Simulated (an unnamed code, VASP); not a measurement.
**One calculation of PbO2, two programs**

INCAR

```
  PREC = Accurate
  ENCUT = 520
  EDIFF = 1E-6
  ISMEAR = -1
  SIGMA = 0.15
  LREAL = False
  LASPH = True
  NELM = 150
  ALGO = Normal
  ISIF = 2
  LWAVE = False
  LCHARG = False
  LNONCOLLINEAR = True
  MAGMOM = 0 0 0 0 0 0 0 0 0
  LORBIT = 11
  LSORBIT = True
  GGA_COMPAT = False
  LORBMOM = True
  GGA = PE
  ALDAC = 0.0
  AGGAC = 0.0
  NBANDS = 39
```

The input KPOINTS:

```
Automatic mesh
0
Gamma
  9 9 9
```

Contents of POSCAR:

```
PbO2
1.0
    0.0000000000      2.5892756245      2.5892756245
    2.5892756245      0.0000000000      2.5892756245
    2.5892756245      2.5892756245      0.0000000000
Pb O
1 2
Direct
    0.0000000000      0.0000000000      0.0000000000
    0.7500000000      0.7500000000      0.7500000000
    0.2500000000      0.2500000000      0.2500000000
```

The input input.yaml:

```yaml
crystal:
  lattice:
    - [0.0, 2.5892756245, 2.5892756245]
    - [2.5892756245, 0.0, 2.5892756245]
    - [2.5892756245, 2.5892756245, 0.0]
  atoms:
    - { symbol: Pb, position: [0.0, 0.0, 0.0] }
    - { symbol: O, position: [0.75, 0.75, 0.75] }
    - { symbol: O, position: [0.25, 0.25, 0.25] }
hamiltonian:
  xc: { exchange: pbe, correlation: none }
  pseudopotentials: { kind: nc_fr, accuracy: standard }
magnetization:
  noncollinear: true
  spin_orbit: true
kpoints:
  mp_grid: { grid: [9, 9, 9] }
scf:
  occupations: { method: fermi_dirac, width: 0.15 }
output:
  forces: true
  stress: true
  eigenvalues: true
```

Change from the starting cell: volume scaled by 0.88.

Alike in both runs: task single point; functional PBE exchange alone; k mesh 9 × 9 × 9; occupations fermi-dirac, width 0.15 eV; non-collinear spin, spin-orbit coupling.

|  | VASP | unnamed code |
| --- | --- | --- |
| version | VASP 6.6.1 | unnamed code |
| potentials or method | VASP PAW PBE potentials, release 64 (Pb_d, O) | PseudoDojo standard (PBE files) |
| plane-wave cutoff (eV) | 520 | 1143 |
| valence electrons in the cell | 26 | 26 |

The unnamed code gave:

* pressure (GPa): 47.1

Problem. What did VASP give for the same quantities?

Solution. Pressure (GPa): 46.4.

VASP's potentials were made for PBE, not for PBE exchange alone. Both programs put the cell under a high pressure, so it lies far from rest at this level. The functional is the same, so the differences come from potentials, cutoffs and numerics.

Noted on the unnamed code's run: the potentials were made for another functional, which shifts forces and pressure.

Time and hardware:

|  | VASP | unnamed code |
| --- | --- | --- |
| wall time | not given | 9.3 s |
| run on | 1 core | 2 threads |
| processor | AMD EPYC 9R45 (Zen 5) | Arm Neoverse V1 |
| launch command | `mpirun -np 1 vasp_ncl > vasp.out` | `dft run input.yaml --threads 2 --pin off --max-ram 5120MiB --backend cpu --events-out ev --progress --plain --runs-dir out` |

Each time is that of a single run on a shared host, so it is rough. A time includes anything else that the run computed. The unnamed code was a development build. These times show the scale of the cost.
